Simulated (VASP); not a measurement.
# In12Se11 (a cell with a defect) in VASP: a series of runs

The runs below take In12Se11 (a cell with a defect) through single point, with PBEsol.

All numbers are computed with VASP 6.6.1; they aren't measurements. Logs are shortened: lines on timing, memory, paths and dates and some standing lists are left out, and cuts for length are marked.

### 1 The cell of the first run

The cell holds a defect, 23 atoms: a = 7.947 Å, b = 11.921 Å, c = 8.447 Å, α = 76.40°, β = 76.40°, γ = 60.00°.

### 2 Single point, PBEsol, collinear spin

Contents of INCAR:

```
  ALGO = Normal
  EDIFF = 1E-6
  ENCUT = 400
  GGA = PS
  GGA_COMPAT = False
  ISIF = 2
  ISMEAR = 0
  ISPIN = 2
  LASPH = True
  LCHARG = True
  LELF = True
  LORBIT = 11
  LREAL = False
  LVHAR = True
  LWAVE = False
  MAGMOM = 0.08 0.03 0.03 0 0 0 0.07 0.04 0 0 0.01 0 0.02 0 0.03 0.09 0 0.02 0.03 0.01 0.01 0.01 0.02
  NBANDS = 132
  NELECT = 223.0
  NELM = 200
  NUPDOWN = 1.0
  PREC = Accurate
  SIGMA = 0.01
```

Contents of KPOINTS:

```
Automatic mesh
0
Gamma
  1 1 1
  0.25 0.25 0.25
```

Contents of POSCAR:

```
In12Se11
1.0
   -3.9736966600      6.8826445000      0.0000000000
  -11.9210899700      0.0000000000      0.0000000000
   -1.9868483300      1.1471074200      8.1298164600
In Se
12 11
Direct
    0.4330094460      0.3347357522      0.3492850699
    0.5201288257      0.3243149110      0.0059918001
    0.4758338434      0.5812531705      0.3423680748
    0.5240148326      0.6469156296     -0.0014562355
    0.4107251104      0.9844837548      0.3386552335
    0.5126763674      0.9902336861     -0.0024095648
    0.8803964477      0.3349399337      0.3422699455
    1.0238018826      0.3165811085      0.0020982009
    0.9205453698      0.6420936439      0.3477312939
    1.0136619572      0.6583545883      0.0072848371
    0.9392925078      0.9686182143      0.3340051731
    1.0218143972      0.9906779673     -0.0073014335
    0.2173766775      0.1157747958      0.8251418886
    0.0479256777      0.0823665810      0.4936964615
    0.2096826572      0.4543829578      0.8451260427
    0.0678912299      0.4001668794      0.5016484039
    0.2130172386      0.7814725214      0.8393625302
    0.0946416970      0.7232428635      0.4875415273
    0.7090040431      0.1172216250      0.8388378202
    0.5736329619      0.0755020640      0.4832585165
    0.7201357873      0.4445952342      0.8269058222
    0.7124885951      0.7818076340      0.8408626731
    0.5527699504      0.7312227202      0.4862441219
```

Potentials or basis: VASP PAW PBE potentials, release 64 (In_d, Se).

Launch:

```
$ cat potpaw_PBE.64/In_d/POTCAR potpaw_PBE.64/Se/POTCAR > POTCAR
$ mpirun -np 1 vasp_std > vasp.out
```

OUTCAR:

```text
EDIFF = 1E-6
   ENCUT = 400
   GGA = PS
   ISIF = 2
   ISMEAR = 0
   ISPIN = 2
   LASPH = True
   LORBIT = 11
   LREAL = False
   NELECT = 223.0
   NELM = 200
   NUPDOWN = 1.0
   PREC = Accurate

 ion  position               nearest neighbor table
   1  0.433  0.335  0.349-  16 2.67  20 2.75   2 2.84   3 3.11   7 3.54   9 3.88
   2  0.520  0.324  0.006-  21 2.65  15 2.66  19 2.70   1 2.84   4 3.85   8 3.95  12 3.98   8 4.00
                            10 4.00
   3  0.476  0.581  0.342-  23 2.74  18 2.77   4 2.81   7 3.09   1 3.11   9 3.96
   4  0.524  0.647  0.999-  22 2.66  17 2.66  21 2.68   3 2.81   2 3.85   8 3.96  10 3.97  10 3.98

   5  0.411  0.984  0.339-  14 2.64  20 2.67  23 2.73   6 2.80  11 3.85
   6  0.513  0.990  0.998-  13 2.63  19 2.64  22 2.66   5 2.80   8 3.89  12 3.91  10 3.97
   7  0.880  0.335  0.342-  16 2.69  14 2.73   8 2.85   3 3.09   1 3.54   9 3.84
   8  0.024  0.317  0.002-  15 2.67  13 2.69  21 2.70   7 2.85   6 3.89  12 3.91   2 3.95   4 3.96
                             2 4.00
   9  0.921  0.642  0.348-  18 2.62  23 2.63  16 2.64  10 2.78   7 3.84   1 3.88  11 3.94   3 3.96

  10  0.014  0.658  0.007-  22 2.64  17 2.64  15 2.64   9 2.78  12 3.97   6 3.97   4 3.97   4 3.98
                             2 4.00
  11  0.939  0.969  0.334-  14 2.64  20 2.64  18 2.67  12 2.78   5 3.85   9 3.94
  12  0.022  0.991  0.993-  13 2.63  19 2.64  17 2.65  11 2.78   6 3.91   8 3.91  10 3.97   2 3.98

  13  0.217  0.116  0.825-  12 2.63   6 2.63   8 2.69
  14  0.048  0.082  0.494-   5 2.64  11 2.64   7 2.73
  15  0.210  0.454  0.845-  10 2.64   2 2.66   8 2.67
  16  0.068  0.400  0.502-   9 2.64   1 2.67   7 2.69
  17  0.213  0.781  0.839-  10 2.64  12 2.65   4 2.66
  18  0.095  0.723  0.488-   9 2.62  11 2.67   3 2.77
  19  0.709  0.117  0.839-   6 2.64  12 2.64   2 2.70
  20  0.574  0.076  0.483-  11 2.64   5 2.67   1 2.75
  21  0.720  0.445  0.827-   2 2.65   4 2.68   8 2.70
  22  0.712  0.782  0.841-  10 2.64   6 2.66   4 2.66
  23  0.553  0.731  0.486-   9 2.63   5 2.73   3 2.74

  LATTYP: Found a triclinic cell.
 ALAT       =     7.9473933122
 B/A-ratio  =     3.5733837635
 C/A-ratio  =     1.2766236247
 COS(alpha) =     0.0253107468
 COS(beta)  =     0.5874871692
 COS(gamma) =     0.7695786913

  Lattice vectors:

 A1 = (  -3.9736966600,   6.8826445000,   0.0000000000)
 A2 = (  -3.9736966700,  22.9421483400,  16.2596329200)
 A3 = (  -1.9868483300,   5.7355370800,  -8.1298164600)

Analysis of symmetry for initial positions (statically):
=====================================================================
 Subroutine PRICEL returns:
 Original cell was already a primitive cell.

 Routine SETGRP: Setting up the symmetry group for a
 triclinic supercell.

 Subroutine GETGRP returns: Found  1 space group operations
 (whereof  1 operations were pure point group operations)
 out of a pool of  2 trial point group operations.

The static configuration has the point symmetry C_1 .

Analysis of symmetry for dynamics (positions and initial velocities):
=====================================================================
 Subroutine PRICEL returns:
 Original cell was already a primitive cell.

 Routine SETGRP: Setting up the symmetry group for a
 triclinic supercell.

 Subroutine GETGRP returns: Found  1 space group operations
 (whereof  1 operations were pure point group operations)
 out of a pool of  2 trial point group operations.

The dynamic configuration has the point symmetry C_1 .

Analysis of structural, dynamic, and magnetic symmetry:
=====================================================================
 Subroutine PRICEL returns:
 Original cell was already a primitive cell.

 Routine SETGRP: Setting up the symmetry group for a
 triclinic supercell.

 Subroutine GETGRP returns: Found  1 space group operations
 (whereof  1 operations were pure point group operations)
 out of a pool of  2 trial point group operations.

The overall configuration has the point symmetry C_1 .

 Subroutine INISYM returns: Found  1 space group operations
 (whereof  1 operations are pure point group operations),
[... 87 lines left out ...]

 Subroutine IBZKPT returns following result:
 ===========================================

 Found      1 irreducible k-points:

 Following reciprocal coordinates:
            Coordinates               Weight
  0.250000  0.250000  0.250000      2.000000
   k-points           NKPTS =      1   k-points in BZ     NKDIM =      1   number of bands    NBANDS=    132
   number of dos      NEDOS =    301   number of ions     NIONS =     23
   total plane-waves  NPLWV = 241920
   dimension x,y,z NGX =    54 NGY =   80 NGZ =   56
   dimension x,y,z NGXF=   108 NGYF=  160 NGZF=  112
   ions per type =              12  11
   NGX,Y,Z   is equivalent  to a cutoff of  11.30, 11.16, 11.02 a.u.
   NGXF,Y,Z  is equivalent  to a cutoff of  22.59, 22.31, 22.04 a.u.
 SYSTEM =  unknown system
   PREC   = accura    normal or accurate (medium, high low for compatibility)
   ISTART =      0    job   : 0-new  1-cont  2-samecut
   ICHARG =      2    charge: 1-file 2-atom 10-const
   ISPIN  =      2    spin polarized calculation?
   LNONCOLLINEAR =      F non collinear calculations
   LSORBIT =      F    spin-orbit coupling
   LASPH  =      T    aspherical Exc in radial PAW
   ENCUT  =  400.0 eV  29.40 Ry    5.42 a.u.  12.96 19.44 13.78*2*pi/ulx,y,z
   NELM   =    200;   NELMIN=  2; NELMDL= -5     # of ELM steps
   EDIFF  = 0.1E-05   stopping-criterion for ELM
   LREAL  =      F    real-space projection
[... 7 lines left out ...]
   TEBEG  =    0.0;   TEEND  =   0.0 temperature during run
   PSTRESS=    0.0 pullay stress
   NELECT =     223.0000    total number of electrons
   NUPDOWN=       1.0000    fix difference up-down
   EMIN   =  10.00;   EMAX   =-10.00  energy-range for DOS
   EFERMI =   0.00;   METHOD = LEGACY
   ISMEAR =     0;   SIGMA  =   0.01  broadening in eV -4-tet -1-fermi 0-gaus
   EFERMI_NEDOS =   21; number of points for ismear=-14 and -15
   IALGO  =     38    algorithm
   IMIX   =      4    mixing-type and parameters
     AMIX     =   0.40;   BMIX     =  1.00
     AMIX_MAG =   1.60;   BMIX_MAG =  1.00
  volume/ion in A,a.u.               =      29.00       195.71
  Fermi-wavevector in a.u.,A,eV,Ry     =   1.136211  2.147128 17.564796  1.290976
  Thomas-Fermi vector in A             =   2.272916
   LORBIT       =     11    0 simple, 1 ext, 2 COOP (PROOUT), +10 PAW based schemes
   GGA     = PS    functional components
   LHFCALC =     F    Hartree Fock is set to
   AEXX    =    0.0000 exact exchange contribution
   IVDW    =     0    specifies the selected vdW correction
   LEPSILON=     F    determine dielectric tensor
   LRPA    =     F    only Hartree local field effects (RPA)
 spin polarized calculation
 Gauss-broadening in eV      SIGMA  =   0.01
  energy-cutoff  :      400.00
  volume of cell :      667.04
 maximum number of plane-waves:     12120
 NGX is ok and might be reduce to    54

 number of electron     222.9999999 magnetization       1.0000278

 Free energy of the ion-electron system (eV)
  ---------------------------------------------------
  ext. energy  EPLUGINS =         0.00000000
  ---------------------------------------------------
  free energy    TOTEN  =       -83.92987141 eV

  energy without entropy =      -83.92987141  energy(sigma->0) =      -83.92987141

 E-fermi :   3.7494     XC(G=0):  -9.2427

 val. band max:        4.6150761893   @ k =   0.2500   0.2500   0.2500
 cond. band min:       4.8124724557   @ k =   0.2500   0.2500   0.2500
 fundamental gap:      0.1973962665
 Fermi energy:         4.7193765693

 spin component 1

 k-point     1 :       0.2500    0.2500    0.2500
  band No.  band energies     occupation
      1     -10.7640      1.00000
      2     -10.7276      1.00000
      3     -10.7045      1.00000
      4     -10.6795      1.00000
      5     -10.6661      1.00000
      6     -10.6300      1.00000
[... 115 lines left out ...]
    122       6.7400      0.00000
    123       6.9968      0.00000
 Fermi energy:         3.7494314652

 spin component 2

 k-point     1 :       0.2500    0.2500    0.2500
  band No.  band energies     occupation
      1     -10.7602      1.00000
      2     -10.7239      1.00000
      3     -10.7013      1.00000
      4     -10.6762      1.00000
      5     -10.6624      1.00000
      6     -10.6272      1.00000
[... 115 lines left out ...]
    122       6.7670      0.00000
    123       7.0620      0.00000
 [bands above 123 left out]

------------------------ aborting loop because EDIFF is reached ----------------------------------------

  FORCE on cell =-STRESS in cart. coord.  units (eV):
  Direction    XX          YY          ZZ          XY          YZ          ZX
  --------------------------------------------------------------------------------------
  -------------------------------------------------------------------------------------
  Total        4.5158818      6.4014262      7.6803589     -2.8727449      2.8940371      2.3834451
  in kB       10.8467869     15.3757135     18.4476076     -6.9001033      6.9512457      5.7248443
  external PRESSURE =      14.8900360 kB  Pullay stress =       0.0000000 kB

 VOLUME and BASIS-vectors are now :
 -----------------------------------------------------------------------------
  energy-cutoff  :      400.00
  volume of cell :      667.04
      direct lattice vectors                 reciprocal lattice vectors
    -3.973696660  6.882644500  0.000000000     0.000000000  0.145292990 -0.020500668
   -11.921089970  0.000000000  0.000000000    -0.083884947 -0.048430997 -0.013667112
    -1.986848330  1.147107420  8.129816460     0.000000000  0.000000000  0.123004007

 POSITION                                       TOTAL-FORCE (eV/Angst)
 -----------------------------------------------------------------------------------
     -6.40504      3.38092      2.83962        -0.009714      0.015412     -0.015646
     -5.94493      3.58674      0.04871         0.002927     -0.002369      0.015861
     -9.50022      3.66773      2.78339         0.008195      0.020656     -0.010313
    -11.77817      4.75204      8.11798        -0.002072     -0.015877      0.023048
    -14.04107      3.21535      2.75320         0.006987     -0.001364     -0.014925
    -15.82395      4.67291      8.11023        -0.001263     -0.002941      0.010004
[... 15 lines left out ...]
    -13.82188      5.86837      6.83606         0.006817      0.003480     -0.021315
    -11.87961      4.36229      3.95308        -0.001414     -0.001199      0.022582
 -----------------------------------------------------------------------------------
    total drift:                                0.001814      0.000231      0.000161

  FREE ENERGIE OF THE ION-ELECTRON SYSTEM (eV)
  ---------------------------------------------------
  free  energy   TOTEN  =       -83.9298714063 eV

  energy  without entropy=      -83.9298714063  energy(sigma->0) =      -83.92987141

 total charge

# of ion       s       p       d       tot
------------------------------------------
    1        0.929   0.582   9.864  11.375
    2        0.895   0.641   9.881  11.418
    3        0.878   0.617   9.867  11.362
    4        0.888   0.651   9.882  11.421
    5        0.878   0.640   9.880  11.399
    6        0.874   0.672   9.886  11.432
[... 15 lines left out ...]
   22        1.479   2.324   0.025   3.828
   23        1.480   2.297   0.023   3.800
--------------------------------------------------
tot         26.947  33.182 118.820 178.948

 magnetization (x)

# of ion       s       p       d       tot
------------------------------------------
    1        0.042   0.058   0.004   0.105
    2        0.024   0.021   0.000   0.046
    3        0.004   0.033   0.008   0.045
    4        0.003   0.003   0.001   0.006
    5        0.003   0.003   0.001   0.006
    6       -0.000  -0.001   0.000  -0.001
[... 15 lines left out ...]
   22        0.000   0.005   0.000   0.006
   23        0.002   0.017   0.000   0.020
--------------------------------------------------
tot          0.181   0.357   0.025   0.563
```

It took 6.7 min on 1 thread of Oxide Virtual Turin-like, shared host; peak memory 0.69 GiB.

Results:

```yaml
Free_energy: -83.9299 eV
Largest_force: 0.029 eV/Å
Net_moment: 1.00 μB per cell
Site_moments: In +0.10, +0.05, +0.04, +0.01, -0.00, +0.08, +0.00 (each value once); Se +0.02, -0.00, +0.03, +0.08, +0.00, +0.01 (each value once) μB
Valence_electrons_inside_the_program's_atomic_spheres: In 11.38, 11.42, 11.36, 11.40, 11.43, 11.41, 11.45, 11.44 (each value once); Se 3.83, 3.81, 3.82, 3.80 (each value once)
```

Forces in eV/Å, atoms in the order of the input:
```
In  -0.010  0.015 -0.016
In   0.003 -0.002  0.016
In   0.008  0.021 -0.010
In  -0.002 -0.016  0.023
In   0.007 -0.001 -0.015
In  -0.001 -0.003  0.010
In   0.000 -0.017 -0.005
In   0.004 -0.002  0.013
In   0.002  0.013 -0.014
In  -0.002 -0.003  0.015
In   0.001  0.005 -0.015
In   0.001 -0.005  0.019
Se  -0.003  0.000 -0.019
Se  -0.010  0.001  0.013
Se   0.001 -0.006 -0.019
Se   0.005 -0.007  0.028
Se  -0.009  0.011 -0.021
Se   0.007 -0.019  0.008
Se  -0.005  0.003 -0.017
Se   0.000 -0.006  0.027
Se  -0.003  0.016 -0.021
Se   0.007  0.003 -0.021
Se  -0.001 -0.001  0.023
```

Caveat: the k points lie up to 0.83 Å⁻¹ apart, too coarse for converged energies, forces and pressures; the cell carries a net charge on a neutralising background, which shifts energy and pressure; the cell is charged against a uniform background, so pressure and absolute levels hang on convention; the PAW data sets were made with another functional, which shifts forces and pressure a little; spin-orbit coupling is left out, which moves the levels of the heavy elements; the total moment is fixed, so each spin has its own Fermi level and the state may be an excited one.

### 3 Single point, PBEsol, collinear spin

Contents of INCAR:

```
ALGO     = Normal         # electronic algorithm
EDIFF    = 1E-6           # SCF threshold, eV
ENCUT    = 400            # plane-wave cutoff, eV
GGA      = PS             # functional
GGA_COMPAT= False        
ISIF     = 2              # what is computed and relaxed
ISMEAR   = 0              # smearing method
ISPIN    = 2              # spin polarisation
LASPH    = True           # aspherical terms in the spheres
LCHARG   = False          # write CHGCAR
LORBIT   = 11             # projections on sites
LREAL    = False          # projectors in reciprocal space
LWAVE    = False          # write WAVECAR
MAGMOM   = 0.03 0.01 0.03 0.01 0 0 0.06 0.04 0 0 0 0 0.04 0.01 0.07 0 0.02 0.01 0.01 0 0.03 0.02 0 # initial moments
NBANDS   = 132            # bands
NELECT   = 221.0        
NELM     = 200            # most SCF steps
NUPDOWN  = 1.0            # fixed moment
PREC     = Accurate       # precision mode
SIGMA    = 0.01           # smearing width, eV
```

KPOINTS is that of step 2.

Contents of POSCAR:

```
In12Se11
1.0
   -3.9736966600      6.8826445000      0.0000000000
  -11.9210899700      0.0000000000      0.0000000000
   -1.9868483300      1.1471074200      8.1298164600
In Se
12 11
Direct
    0.4296615513      0.3081388864      0.3298185375
    0.5219527239      0.3259149847     -0.0134358847
    0.4405475109      0.6358648319      0.3247751453
    0.5242817822      0.6546050874     -0.0211032199
    0.4132723980      0.9818082641      0.3416678042
    0.5139043393      0.9904011190      0.0010061280
    0.9002881410      0.3192612568      0.3376954509
    1.0167606976      0.3185263221     -0.0085004599
    0.9238406849      0.6440414575      0.3483476649
    1.0119019898      0.6621214926      0.0090068241
    0.9367500669      0.9667999828      0.3424943028
    1.0192876277      0.9886611383      0.0007622337
    0.2147405156      0.1143591402      0.8329164886
    0.0511880800      0.0771238032      0.5013178680
    0.2001377653      0.4560918635      0.8491825711
    0.0702891436      0.3989914348      0.4968401866
    0.2086890683      0.7846758510      0.8355204675
    0.0870646472      0.7225760735      0.5053426444
    0.7124868973      0.1148900731      0.8392438619
    0.5715786563      0.0689792538      0.4957109022
    0.7178891183      0.4487277471      0.8217635629
    0.7170896754      0.7844850067      0.8367254619
    0.5579323409      0.7341438132      0.4977388750
```

Potentials or basis: VASP PAW PBE potentials, release 64 (In_d, Se).

Launch:

```
$ cat potpaw_PBE.64/In_d/POTCAR potpaw_PBE.64/Se/POTCAR > POTCAR
$ mpirun -np 1 vasp_std > vasp.out
```

Run time: 6.6 min. Hardware: 1 thread of Oxide Virtual Turin-like, shared host; peak memory 0.69 GiB.

The run converged. Its results:

```
Free energy                                           : -92.5552 eV
Largest force                                         : 0.033 eV/Å
Net moment                                            : 1.00 μB per cell
Site moments                                          : In +0.04, +0.01, +0.05, +0.02, +0.00, +0.09, +0.06 (each value once); Se +0.04, +0.01, +0.06, -0.00, +0.02, +0.00, +0.03 (each value once) μB
Valence electrons inside the program's atomic spheres : In 11.33, 11.41, 11.40, 11.38, 11.31, 11.39, 11.42 (each value once); Se 3.80, 3.79, 3.81, 3.78 (each value once)
```

Forces in eV/Å, atoms in the order of the input:
```
In   0.003 -0.009 -0.002
In  -0.018  0.006  0.017
In   0.006 -0.008 -0.009
In   0.000 -0.014  0.030
In   0.006  0.010 -0.016
In   0.006 -0.002  0.013
In  -0.003  0.000  0.015
In   0.009  0.008 -0.010
In   0.010 -0.006 -0.021
In  -0.004  0.011  0.018
In   0.006 -0.008 -0.023
In  -0.003  0.003  0.021
Se   0.008 -0.009 -0.018
Se  -0.024  0.000  0.009
Se   0.008 -0.003 -0.021
Se   0.001  0.012  0.019
Se  -0.002  0.001 -0.015
Se   0.000  0.007  0.006
Se   0.013  0.001 -0.013
Se  -0.015  0.000  0.018
Se   0.010 -0.002 -0.007
Se  -0.010  0.004 -0.024
Se  -0.009 -0.002  0.013
```

Caveat: the k points lie up to 0.83 Å⁻¹ apart, too coarse for converged energies, forces and pressures; the cell carries a net charge on a neutralising background, which shifts energy and pressure; the cell is charged against a uniform background, so pressure and absolute levels hang on convention; the PAW data sets were made with another functional, which shifts forces and pressure a little; spin-orbit coupling is left out, which moves the levels of the heavy elements; the total moment is fixed, so each spin has its own Fermi level and the state may be an excited one.
